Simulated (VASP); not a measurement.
Set up this calculation in VASP 6.6.1, as the native input.

| Property | Result |
| --- | --- |
| Task | single point |
| Functional | PBE |
| Dispersion | D3(BJ) |
| Potentials or basis | VASP PAW PBE potentials, release 64 (W_sv, S) |
| Cutoff | 400 eV |
| k mesh | 9 × 9 × 1 |
| Occupations | gaussian, width 0.05 eV |
| Spin | no spin polarisation |
| Dipole correction | yes |
| Further INCAR settings | ALGO = Normal; EDIFF = 1e-06; NBANDS = 35; NELMDL = -8 |

The structure of WS2 lies in POSCAR:

```
WS2
1.0
    3.1595945778      0.0000000000      0.0000000000
   -1.5797972889      2.7362891701      0.0000000000
    0.0000000000      0.0000000000     23.8037625957
W S
2 4
Direct
    0.0000000000      0.0000000000      0.2552512707
    0.6666666667     -0.6666666667      0.5615844089
    0.3333333333      0.6666666667      0.3214567977
    0.3333333333      0.6666666667      0.1890457436
    1.0000000000      0.0000000000      0.6277899360
    1.0000000000      0.0000000000      0.4953788818
```

One way to write it, as run:

INCAR

```
SYSTEM = WS2
ALGO = Normal
DIPOL = 0.5 0.5 0.408
EDIFF = 1E-6
ENCUT = 400
GGA = PE
GGA_COMPAT = .FALSE.
IDIPOL = 3
ISIF = 2
ISMEAR = 0
IVDW = 12
LASPH = .TRUE.
LCHARG = .FALSE.
LDIPOL = .TRUE.
LREAL = .FALSE.
LWAVE = .FALSE.
NBANDS = 35
NELM = 120
NELMDL = -8
PREC = Accurate
SIGMA = 0.05
```

KPOINTS

```
k-points
0
G
  9 9 1
  0 0 0
```

Potentials or basis: VASP PAW PBE potentials, release 64 (W_sv, S).

Launch:

```bash
$ cat potpaw_PBE.64/W_sv/POTCAR potpaw_PBE.64/S/POTCAR > POTCAR
$ mpirun -np 1 vasp_std > vasp.out
```

Results of the run:

```
Largest force              : 0.071 eV/Å
Band gap on the k mesh     : 1.92 eV, direct
Dispersion energy per atom : -0.336 eV
```

Caveat: spin-orbit coupling is left out, which moves the levels of the heavy elements.

It took 66 s on 1 thread of Intel(R) Xeon(R) Platinum 8559C (Emerald Rapids) (shared host), peak memory 0.3 GiB.
